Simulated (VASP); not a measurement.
# TlSi (Pm-3m) in VASP: single point with PBE

Aim: the single point of TlSi with PBE.

Program: VASP 6.6.1. These are calculated values, not measurements. Logs are shortened: lines on timing, memory, paths and dates and some standing lists are left out, and cuts for length are marked.

### 1 The cell of the first run

It takes space group Pm-3m (No. 221, cubic). The conventional cell has a = 3.530 Å, b = 3.530 Å, c = 3.530 Å, α = 90.00°, β = 90.00°, γ = 90.00°. Within 4.0 Å of Tl (site symmetry m-3m) lie 8 Si at 3.06 Å and 6 Tl at 3.53 Å. Si (site symmetry m-3m) has 8 Tl at 3.06 Å and 6 Si at 3.53 Å within 4.0 Å.

### 2 Single point, PBE

INCAR reads:

```
SYSTEM = TlSi
PREC     = Accurate       ! precision mode
ENCUT    = 500            ! plane-wave cutoff, eV
EDIFF    = 1E-6           ! SCF threshold, eV
ISMEAR   = -1             ! smearing method
SIGMA    = 0.1            ! smearing width, eV
LREAL    = .False.        ! projectors in reciprocal space
LASPH    = .True.         ! aspherical terms in the spheres
NELM     = 120            ! most SCF steps
ALGO     = Normal         ! electronic algorithm
ISIF     = 2              ! what is computed and relaxed
LWAVE    = .False.        ! write WAVECAR
LCHARG   = .False.        ! write CHGCAR
GGA      = PE             ! functional
NBANDS   = 16             ! bands
GGA_COMPAT= .False.
```

KPOINTS reads:

```
regular mesh
0
Gamma
  10 10 10
  0 0 0
```

POSCAR reads:

```
TlSi
1.0
    3.5301740000      0.0000000000      0.0000000000
    0.0000000000      3.5301740000      0.0000000000
    0.0000000000      0.0000000000      3.5301740000
Tl Si
1 1
Direct
    0.0000000000      0.0000000000      0.0000000000
    0.5000000000      0.5000000000      0.5000000000
```

Potentials or basis: VASP PAW PBE potentials, release 64 (Tl_d, Si).

Started as:

```bash
cat potpaw_PBE.64/Tl_d/POTCAR potpaw_PBE.64/Si/POTCAR > POTCAR
mpirun -np 1 vasp_std > vasp.out
```

OUTCAR:

```text
SYSTEM = TlSi
   PREC = Accurate
   ENCUT = 500
   EDIFF = 1E-6
   ISMEAR = -1
   LREAL = .False.
   LASPH = .True.
   NELM = 120
   ISIF = 2
   GGA = PE

 ion  position               nearest neighbor table
   1  0.000  0.000  0.000-   2 3.06   2 3.06   2 3.06   2 3.06   2 3.06   2 3.06   2 3.06   2 3.06

   2  0.500  0.500  0.500-   1 3.06   1 3.06   1 3.06   1 3.06   1 3.06   1 3.06   1 3.06   1 3.06

  LATTYP: Found a simple cubic cell.
 ALAT       =     3.5301740000

  Lattice vectors:

 A1 = (   3.5301740000,   0.0000000000,   0.0000000000)
 A2 = (   0.0000000000,   3.5301740000,   0.0000000000)
 A3 = (   0.0000000000,   0.0000000000,   3.5301740000)

Analysis of symmetry for initial positions (statically):
=====================================================================
 Subroutine PRICEL returns:
 Original cell was already a primitive cell.

 Routine SETGRP: Setting up the symmetry group for a
 simple cubic supercell.

 Subroutine GETGRP returns: Found 48 space group operations
 (whereof 48 operations were pure point group operations)
 out of a pool of 48 trial point group operations.

The static configuration has the point symmetry O_h .

Analysis of symmetry for dynamics (positions and initial velocities):
=====================================================================
 Subroutine PRICEL returns:
 Original cell was already a primitive cell.

 Routine SETGRP: Setting up the symmetry group for a
 simple cubic supercell.

 Subroutine GETGRP returns: Found 48 space group operations
 (whereof 48 operations were pure point group operations)
 out of a pool of 48 trial point group operations.

The dynamic configuration has the point symmetry O_h .

 Subroutine INISYM returns: Found 48 space group operations
 (whereof 48 operations are pure point group operations),
 and found     1 'primitive' translations

----------------------------------------------------------------------------------------

                                     Primitive cell

  volume of cell :      43.9935

  direct lattice vectors                    reciprocal lattice vectors
     3.530174000  0.000000000  0.000000000     0.283272156  0.000000000  0.000000000
     0.000000000  3.530174000  0.000000000     0.000000000  0.283272156  0.000000000
     0.000000000  0.000000000  3.530174000     0.000000000  0.000000000  0.283272156

  length of vectors
     3.530174000  3.530174000  3.530174000     0.283272156  0.283272156  0.283272156

  position of ions in fractional coordinates (direct lattice)
     0.000000000  0.000000000  0.000000000
     0.500000000  0.500000000  0.500000000

  ion indices of the primitive-cell ions
   primitive index   ion index
                 1           1
                 2           2

----------------------------------------------------------------------------------------

 KPOINTS: regular mesh

Automatic generation of k-mesh.
 Grid dimensions read from file:
 generate k-points for:   10   10   10

 Generating k-lattice:

  Cartesian coordinates                     Fractional coordinates (reciprocal lattice)
     0.028327216  0.000000000  0.000000000     0.100000000  0.000000000  0.000000000
     0.000000000  0.028327216  0.000000000     0.000000000  0.100000000  0.000000000
     0.000000000  0.000000000  0.028327216     0.000000000  0.000000000  0.100000000

  Length of vectors
     0.028327216  0.028327216  0.028327216

  Shift w.r.t. Gamma in fractional coordinates (k-lattice)
     0.000000000  0.000000000  0.000000000

 Subroutine IBZKPT returns following result:
 ===========================================

 Found     56 irreducible k-points:

 Following reciprocal coordinates:
            Coordinates               Weight
  0.000000  0.000000  0.000000      1.000000
  0.100000  0.000000  0.000000      6.000000
  0.200000  0.000000  0.000000      6.000000
  0.300000  0.000000  0.000000      6.000000
  0.400000  0.000000  0.000000      6.000000
  0.500000  0.000000  0.000000      3.000000
[... 16 lines left out ...]
  0.200000  0.100000  0.100000     24.000000
  0.300000  0.100000  0.100000     24.000000
 [... further k-points ...]
   k-points           NKPTS =     56   k-points in BZ     NKDIM =     56   number of bands    NBANDS=     16
   number of dos      NEDOS =    301   number of ions     NIONS =      2
   total plane-waves  NPLWV =  21952
   dimension x,y,z NGX =    28 NGY =   28 NGZ =   28
   dimension x,y,z NGXF=    56 NGYF=   56 NGZF=   56
   ions per type =               1   1
   NGX,Y,Z   is equivalent  to a cutoff of  13.19, 13.19, 13.19 a.u.
   NGXF,Y,Z  is equivalent  to a cutoff of  26.37, 26.37, 26.37 a.u.
 SYSTEM =  TlSi
   PREC   = accura    normal or accurate (medium, high low for compatibility)
   ISTART =      0    job   : 0-new  1-cont  2-samecut
   ICHARG =      2    charge: 1-file 2-atom 10-const
   ISPIN  =      1    spin polarized calculation?
   LNONCOLLINEAR =      F non collinear calculations
   LSORBIT =      F    spin-orbit coupling
   LASPH  =      T    aspherical Exc in radial PAW
   ENCUT  =  500.0 eV  36.75 Ry    6.06 a.u.   6.44  6.44  6.44*2*pi/ulx,y,z
   NELM   =    120;   NELMIN=  2; NELMDL= -5     # of ELM steps
   EDIFF  = 0.1E-05   stopping-criterion for ELM
   LREAL  =      F    real-space projection
   EDIFFG = 0.1E-04   stopping-criterion for IOM
   NSW    =      0    number of steps for IOM
   IBRION =     -1    ionic relax: 0-MD 1-quasi-New 2-CG
   NFREE  =      0    steps in history (QN), initial steepest desc. (CG)
   ISIF   =      2    stress and relaxation
   ISYM   =      2    0-nonsym 1-usesym 2-fastsym
   POTIM  = 0.5000    time-step for ionic-motion
   TEBEG  =    0.0;   TEEND  =   0.0 temperature during run
   PSTRESS=    0.0 pullay stress
   NELECT =      17.0000    total number of electrons
   NUPDOWN=      -1.0000    fix difference up-down
   EMIN   =  10.00;   EMAX   =-10.00  energy-range for DOS
   EFERMI =   0.00;   METHOD = LEGACY
   ISMEAR =    -1;   SIGMA  =   0.10  broadening in eV -4-tet -1-fermi 0-gaus
   EFERMI_NEDOS =   21; number of points for ismear=-14 and -15
   IALGO  =     38    algorithm
   IMIX   =      4    mixing-type and parameters
     AMIX     =   0.40;   BMIX     =  1.00
     AMIX_MAG =   1.60;   BMIX_MAG =  1.00
  volume/ion in A,a.u.               =      22.00       148.44
  Fermi-wavevector in a.u.,A,eV,Ry     =   1.192418  2.253342 19.345575  1.421860
  Thomas-Fermi vector in A             =   2.328456
   LORBIT       =      0    0 simple, 1 ext, 2 COOP (PROOUT), +10 PAW based schemes
   GGA     = PE    functional components
   LHFCALC =     F    Hartree Fock is set to
   AEXX    =    0.0000 exact exchange contribution
   IVDW    =     0    specifies the selected vdW correction
   LEPSILON=     F    determine dielectric tensor
   LRPA    =     F    only Hartree local field effects (RPA)
 non-spin polarized calculation
  energy-cutoff  :      500.00
  volume of cell :       43.99
 maximum number of plane-waves:      1141
 NGX is ok and might be reduce to    28

 number of electron      17.0000004 magnetization

 Free energy of the ion-electron system (eV)
  ---------------------------------------------------
  ext. energy  EPLUGINS =         0.00000000
  ---------------------------------------------------
  free energy    TOTEN  =        -6.28759769 eV

  energy without entropy =       -6.25284641  energy(sigma->0) =       -6.27022205

 E-fermi :   7.4504     XC(G=0): -10.5686

 val. band max:        7.3854621980   @ k =   0.5000   0.3000   0.3000
 cond. band min:       7.4863304247   @ k =   0.5000   0.4000   0.3000
 fundamental gap:      0.1008682267
 Fermi energy:         7.4504338760

 k-point     1 :       0.0000    0.0000    0.0000
  band No.  band energies     occupation
      1      -4.1834      2.00000
      2      -4.1834      2.00000
      3      -3.9891      2.00000
      4      -3.7169      2.00000
      5      -3.7169      2.00000
      6      -3.7169      2.00000
[... 8 lines left out ...]
     15      18.2479      0.00000
     16      20.5079      0.00000

 k-point     2 :       0.1000    0.0000    0.0000
  band No.  band energies     occupation
      1      -4.1788      2.00000
      2      -4.1535      2.00000
      3      -3.8592      2.00000
      4      -3.7355      2.00000
      5      -3.7355      2.00000
      6      -3.7149      2.00000
[... 8 lines left out ...]
     15      17.5528      0.00000
     16      20.4638      0.00000

 k-point     3 :       0.2000    0.0000    0.0000
  band No.  band energies     occupation
      1      -4.1667      2.00000
      2      -4.0863      2.00000
      3      -3.7833      2.00000
      4      -3.7833      2.00000
      5      -3.7097      2.00000
      6      -3.4585      2.00000
[... 8 lines left out ...]
     15      16.5252      0.00000
     16      19.8472      0.00000

 k-point     4 :       0.3000    0.0000    0.0000
  band No.  band energies     occupation
      1      -4.1518      2.00000
      2      -4.0068      2.00000
      3      -3.8413      2.00000
      4      -3.8413      2.00000
      5      -3.7033      2.00000
      6      -2.7956      2.00000
[... 8 lines left out ...]
     15      17.9576      0.00000
     16      18.7548      0.00000
[... 324 lines left out ...]
 k-point    22 :       0.1000    0.1000    0.1000
  band No.  band energies     occupation
      1      -4.1261      2.00000
      2      -4.1261      2.00000
      3      -3.8210      2.00000
      4      -3.7502      2.00000
      5      -3.7502      2.00000
      6      -3.5452      2.00000
[... 8 lines left out ...]
     15      16.6947      0.00000
     16      20.4515      0.00000

 k-point    23 :       0.2000    0.1000    0.1000
  band No.  band energies     occupation
      1      -4.1146      2.00000
      2      -4.0455      2.00000
      3      -3.8628      2.00000
      4      -3.8006      2.00000
      5      -3.7473      2.00000
      6      -3.1587      2.00000
[... 8 lines left out ...]
     15      16.6231      0.00000
     16      19.6386      0.00000

 k-point    24 :       0.3000    0.1000    0.1000
  band No.  band energies     occupation
      1      -4.1000      2.00000
      2      -3.9625      2.00000
      3      -3.9145      2.00000
      4      -3.8620      2.00000
      5      -3.7386      2.00000
      6      -2.5034      2.00000
[... 8 lines left out ...]
     15      17.6556      0.00000
     16      19.3371      0.00000

 [... further k-points ...]

------------------------ aborting loop because EDIFF is reached ----------------------------------------

  FORCE on cell =-STRESS in cart. coord.  units (eV):
  Direction    XX          YY          ZZ          XY          YZ          ZX
  --------------------------------------------------------------------------------------
  -------------------------------------------------------------------------------------
  Total        1.0341963      1.0341963      1.0341963     -0.0000000     -0.0000000      0.0000000
  in kB       37.6638948     37.6638948     37.6638948     -0.0000000     -0.0000000      0.0000000
  external PRESSURE =      37.6638948 kB  Pullay stress =       0.0000000 kB

 VOLUME and BASIS-vectors are now :
 -----------------------------------------------------------------------------
  energy-cutoff  :      500.00
  volume of cell :       43.99
      direct lattice vectors                 reciprocal lattice vectors
     3.530174000  0.000000000  0.000000000     0.283272156  0.000000000  0.000000000
     0.000000000  3.530174000  0.000000000     0.000000000  0.283272156  0.000000000
     0.000000000  0.000000000  3.530174000     0.000000000  0.000000000  0.283272156

 POSITION                                       TOTAL-FORCE (eV/Angst)
 -----------------------------------------------------------------------------------
      0.00000      0.00000      0.00000         0.000000      0.000000      0.000000
      1.76509      1.76509      1.76509         0.000000      0.000000      0.000000
 -----------------------------------------------------------------------------------
    total drift:                               -0.000000      0.000000     -0.000000

  FREE ENERGIE OF THE ION-ELECTRON SYSTEM (eV)
  ---------------------------------------------------
  free  energy   TOTEN  =        -6.2875976904 eV

  energy  without entropy=       -6.2528464054  energy(sigma->0) =       -6.27022205
```

Wall time 28 s (1 thread of AMD EPYC (Zen 3), shared host); peak memory 0.15 GiB.

What came out:

```
Free energy            : -6.2876 eV
Pressure               : 3.8 GPa
Band gap on the k mesh : zero (an odd number of electrons rules out a gap without spin polarisation)
```

Levels at points of the mesh, in eV from the Fermi level:
```tsv
k point	band 5	band 6	band 7	band 8	band 9	band 10	band 11	band 12	band 13	band 14
(0.00, 0.00, 0.00)	-11.17	-11.17	-1.01	0.23	0.23	0.23	5.01	5.01	10.80	10.80
(0.50, 0.00, 0.00)	-11.15	-8.49	-7.81	2.68	2.68	3.55	3.85	4.80	4.80	5.43
(0.50, 0.50, 0.00)	-10.95	-5.72	-5.17	-4.12	-4.12	2.93	7.29	7.29	8.17	8.24
(0.50, 0.50, 0.50)	-10.94	-5.20	-2.99	-0.72	-0.72	-0.72	-0.25	-0.25	-0.25	16.72
```

Caveat: the cell stands under pressure; spin-orbit coupling is left out, which moves the levels of the heavy elements; an odd number of electrons without spin polarisation forces a metal; a magnetic or distorted state may lie lower.

The gap in the log of VASP goes by the Fermi energy; the results here count the filled bands.